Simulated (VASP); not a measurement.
# Ni (Fm-3m) in VASP: further runs, part 2 of 3

VASP 6.6.1.

### 3 Relaxation of cell and atoms, PBEsol, collinear spin, ferromagnetic start

This run uses another cell than the first one, of 10.94 Å³/atom.

Input file INCAR:

```
SYSTEM = Ni
ALGO = Normal
EDIFF = 1E-7
EDIFFG = -0.02
ENCUT = 600
GGA = PS
GGA_COMPAT = .FALSE.
IBRION = 2
ISIF = 3
ISMEAR = -1
ISPIN = 2
LASPH = .TRUE.
LCHARG = .FALSE.
LMAXMIX = 4
LORBIT = 11
LREAL = .FALSE.
LWAVE = .FALSE.
MAGMOM = 1
NELM = 200
NELMIN = 4
NSW = 60
PREC = Accurate
SIGMA = 0.1
```

Input file KPOINTS:

```
k-points
0
G
  10 10 10
  0 0 0
```

Input file POSCAR:

```
Ni
1.0
    0.0000000000      1.7619350000      1.7619350000
    1.7619350000      0.0000000000      1.7619350000
    1.7619350000      1.7619350000      0.0000000000
Ni
1
Direct
    0.0000000000      0.0000000000      0.0000000000
```

Potentials or basis: VASP PAW PBE potentials, release 64 (Ni).

Run with:

```console
cat potpaw_PBE.64/Ni/POTCAR > POTCAR
mpirun -np 1 vasp_std > vasp.out
```

OUTCAR:

```text
SYSTEM = Ni
   EDIFF = 1E-7
   EDIFFG = -0.02
   ENCUT = 600
   GGA = PS
   IBRION = 2
   ISIF = 3
   ISMEAR = -1
   ISPIN = 2
   LASPH = .TRUE.
   LORBIT = 11
   LREAL = .FALSE.
   NELM = 200
   NELMIN = 4
   NSW = 60
   PREC = Accurate

 ion  position               nearest neighbor table
   1  0.000  0.000  0.000-

  LATTYP: Found a face centered cubic cell.
 ALAT       =     3.5238700000

  Lattice vectors:

 A1 = (   0.0000000000,   1.7619350000,   1.7619350000)
 A2 = (   1.7619350000,   0.0000000000,   1.7619350000)
 A3 = (   1.7619350000,   1.7619350000,   0.0000000000)

Analysis of symmetry for initial positions (statically):
=====================================================================
 Subroutine PRICEL returns:
 Original cell was already a primitive cell.

 Routine SETGRP: Setting up the symmetry group for a
 face centered cubic supercell.

 Subroutine GETGRP returns: Found 48 space group operations
 (whereof 48 operations were pure point group operations)
 out of a pool of 48 trial point group operations.

The static configuration has the point symmetry O_h .

Analysis of symmetry for dynamics (positions and initial velocities):
=====================================================================
 Subroutine PRICEL returns:
 Original cell was already a primitive cell.

 Routine SETGRP: Setting up the symmetry group for a
 face centered cubic supercell.

 Subroutine GETGRP returns: Found 48 space group operations
 (whereof 48 operations were pure point group operations)
 out of a pool of 48 trial point group operations.

The dynamic configuration has the point symmetry O_h .

Analysis of structural, dynamic, and magnetic symmetry:
=====================================================================
 Subroutine PRICEL returns:
 Original cell was already a primitive cell.

 Routine SETGRP: Setting up the symmetry group for a
 face centered cubic supercell.

 Subroutine GETGRP returns: Found 48 space group operations
 (whereof 48 operations were pure point group operations)
 out of a pool of 48 trial point group operations.

The overall configuration has the point symmetry O_h .

 Subroutine INISYM returns: Found 48 space group operations
 (whereof 48 operations are pure point group operations),
 and found     1 'primitive' translations

----------------------------------------------------------------------------------------

                                     Primitive cell

  volume of cell :      10.9396

  direct lattice vectors                    reciprocal lattice vectors
     0.000000000  1.761935000  1.761935000    -0.283778914  0.283778914  0.283778914
     1.761935000  0.000000000  1.761935000     0.283778914 -0.283778914  0.283778914
     1.761935000  1.761935000  0.000000000     0.283778914  0.283778914 -0.283778914

  length of vectors
     2.491752373  2.491752373  2.491752373     0.491519496  0.491519496  0.491519496

  position of ions in fractional coordinates (direct lattice)
     0.000000000  0.000000000  0.000000000

  ion indices of the primitive-cell ions
   primitive index   ion index
[... 59 lines left out ...]
   dimension x,y,z NGXF=    40 NGYF=   40 NGZF=   40
   ions per type =               1
   NGX,Y,Z   is equivalent  to a cutoff of  13.34, 13.34, 13.34 a.u.
   NGXF,Y,Z  is equivalent  to a cutoff of  26.69, 26.69, 26.69 a.u.
 SYSTEM =  Ni
   PREC   = accura    normal or accurate (medium, high low for compatibility)
   ISTART =      0    job   : 0-new  1-cont  2-samecut
   ICHARG =      2    charge: 1-file 2-atom 10-const
   ISPIN  =      2    spin polarized calculation?
   LNONCOLLINEAR =      F non collinear calculations
   LSORBIT =      F    spin-orbit coupling
   LASPH  =      T    aspherical Exc in radial PAW
   ENCUT  =  600.0 eV  44.10 Ry    6.64 a.u.   4.98  4.98  4.98*2*pi/ulx,y,z
   NELM   =    200;   NELMIN=  4; NELMDL= -5     # of ELM steps
   EDIFF  = 0.1E-06   stopping-criterion for ELM
   LREAL  =      F    real-space projection
   EDIFFG = -.2E-01   stopping-criterion for IOM
   NSW    =     60    number of steps for IOM
   IBRION =      2    ionic relax: 0-MD 1-quasi-New 2-CG
   NFREE  =      1    steps in history (QN), initial steepest desc. (CG)
   ISIF   =      3    stress and relaxation
   ISYM   =      2    0-nonsym 1-usesym 2-fastsym
   POTIM  = 0.5000    time-step for ionic-motion
   TEBEG  =    0.0;   TEEND  =   0.0 temperature during run
   PSTRESS=    0.0 pullay stress
   NELECT =      10.0000    total number of electrons
   NUPDOWN=      -1.0000    fix difference up-down
   EMIN   =  10.00;   EMAX   =-10.00  energy-range for DOS
   EFERMI =   0.00;   METHOD = LEGACY
   ISMEAR =    -1;   SIGMA  =   0.10  broadening in eV -4-tet -1-fermi 0-gaus
   EFERMI_NEDOS =   21; number of points for ismear=-14 and -15
   IALGO  =     38    algorithm
   IMIX   =      4    mixing-type and parameters
     AMIX     =   0.40;   BMIX     =  1.00
     AMIX_MAG =   1.60;   BMIX_MAG =  1.00
  volume/ion in A,a.u.               =      10.94        73.82
  Fermi-wavevector in a.u.,A,eV,Ry     =   1.588821  3.002436 34.345893  2.524352
  Thomas-Fermi vector in A             =   2.687765
   LORBIT       =     11    0 simple, 1 ext, 2 COOP (PROOUT), +10 PAW based schemes
   GGA     = PS    functional components
   LHFCALC =     F    Hartree Fock is set to
   AEXX    =    0.0000 exact exchange contribution
   IVDW    =     0    specifies the selected vdW correction
   LEPSILON=     F    determine dielectric tensor
   LRPA    =     F    only Hartree local field effects (RPA)
 conjugate gradient relaxation of ions
 spin polarized calculation
  energy-cutoff  :      600.00
  volume of cell :       10.94
 maximum number of plane-waves:       373
   NGX =  9   NGY =  9   NGZ =  9

--------------------------------------- Ionic step        1  -------------------------------------------

 number of electron      10.0000010 magnetization       0.6837378

 Free energy of the ion-electron system (eV)
  ---------------------------------------------------
  ext. energy  EPLUGINS =         0.00000000
  ---------------------------------------------------
  free energy    TOTEN  =        -6.14507173 eV

  energy without entropy =       -6.09230858  energy(sigma->0) =       -6.11869016

------------------------ aborting loop because EDIFF is reached ----------------------------------------

  FORCE on cell =-STRESS in cart. coord.  units (eV):
  Direction    XX          YY          ZZ          XY          YZ          ZX
  --------------------------------------------------------------------------------------
  -------------------------------------------------------------------------------------
  Total       -0.6748474     -0.6748474     -0.6748474     -0.0000000      0.0000000      0.0000000
  in kB      -98.8363037    -98.8363037    -98.8363037     -0.0000000      0.0000000      0.0000000
  external PRESSURE =     -98.8363037 kB  Pullay stress =       0.0000000 kB
[... 22 lines left out ...]
--------------------------------------- Ionic step        2  -------------------------------------------

 number of electron       9.9999997 magnetization       0.6513285

 E-fermi :  10.5788     XC(G=0): -14.0024

 val. band max:       10.5768979930   @ k =   0.5000   0.3000   0.1000
 cond. band min:      10.5964604334   @ k =   0.4000   0.0000   0.0000
 fundamental gap:      0.0195624404
 Fermi energy:        10.5787883390

 spin component 1

 k-point     1 :       0.0000    0.0000    0.0000
  band No.  band energies     occupation
      1       0.8378      1.00000
      2       7.8898      1.00000
      3       7.8898      1.00000
      4       7.8898      1.00000
      5       9.2158      1.00000
      6       9.2158      1.00000
      7      35.0629      0.00000
      8      39.6431      0.00000
      9      39.6431      0.00000
     10      39.6431      0.00000
[... 649 lines left out ...]
--------------------------------------- Ionic step        3  -------------------------------------------

 number of electron       9.9999996 magnetization       0.6699497

 Free energy of the ion-electron system (eV)
  ---------------------------------------------------
  ext. energy  EPLUGINS =         0.00000000
  ---------------------------------------------------
  free energy    TOTEN  =        -6.16222579 eV

  energy without entropy =       -6.11097426  energy(sigma->0) =       -6.13660002

 E-fermi :   9.8175     XC(G=0): -13.6976

 val. band max:        9.8108749707   @ k =  -0.4000   0.2000   0.0000
 cond. band min:       9.8248754864   @ k =   0.5000   0.3000   0.1000
 fundamental gap:      0.0140005157
 Fermi energy:         9.8175021680

 spin component 1

 k-point     1 :       0.0000    0.0000    0.0000
  band No.  band energies     occupation
      1       0.4428      1.00000
      2       7.2583      1.00000
      3       7.2583      1.00000
      4       7.2583      1.00000
      5       8.4917      1.00000
      6       8.4917      1.00000
      7      33.8829      0.00000
      8      38.0609      0.00000
      9      38.0609      0.00000
     10      38.0609      0.00000
[... 643 lines left out ...]
  FREE ENERGIE OF THE ION-ELECTRON SYSTEM (eV)
  ---------------------------------------------------
  free  energy   TOTEN  =        -6.1622257910 eV

  energy  without entropy=       -6.1109742582  energy(sigma->0) =       -6.13660002

 reached required accuracy - stopping structural energy minimisation

 total charge

# of ion       s       p       d       tot
------------------------------------------
    1        0.521   0.545   8.329   9.394

 magnetization (x)

# of ion       s       p       d       tot
------------------------------------------
    1       -0.004  -0.021   0.700   0.674
```

CONTCAR:

```text
Ni
   1.00000000000000
    -0.0000000000000000    1.7332741287580986    1.7332741287580986
     1.7332741287580986    0.0000000000000000    1.7332741287580986
     1.7332741287580986    1.7332741287580986    0.0000000000000000
  Ni
     1
Direct
     0.0000000000000000    0.0000000000000000    0.0000000000000000

  0.00000000E+00  0.00000000E+00  0.00000000E+00
```

It took 35 s on 1 thread of Intel Xeon 8481C, shared host; peak memory 0.15 GiB.

What came out:

```yaml
Free_energy: -6.1622 eV
Relaxed_volume: 10.41 Å³/atom
Relaxed_cell: a = 2.451 Å, b = 2.451 Å, c = 2.451 Å, α = 60.00°, β = 60.00°, γ = 60.00°
Space_group_after_relaxing_to_0.1_Å: Fm-3m (No. 225)
Energy_gained_by_relaxing: 17.2 meV/atom
Ionic_steps: 3
Pressure_after_relaxing: -0.1 GPa
Net_moment: 0.67 μB per cell
Site_moments: Ni +0.67 μB
Valence_electrons_inside_the_program's_atomic_spheres: Ni 9.39
```

Step by step:
```csv
step,energy change (eV),largest force (eV/Å),pressure (GPa),volume (Å³)
1,0.0000,0.0000,-9.88,10.94
2,0.0018,0.0000,12.62,9.91
3,-0.0172,0.0000,-0.09,10.41
```

Final structure:
```
CELL_PARAMETERS angstrom
0.00000 1.73327 1.73327
1.73327 0.00000 1.73327
1.73327 1.73327 0.00000
ATOMIC_POSITIONS crystal
Ni 0.00000 0.00000 0.00000
```

Caveat: the PAW data sets were made with another functional, which shifts forces and pressure a little.

(Continued in part 3 of 3.)
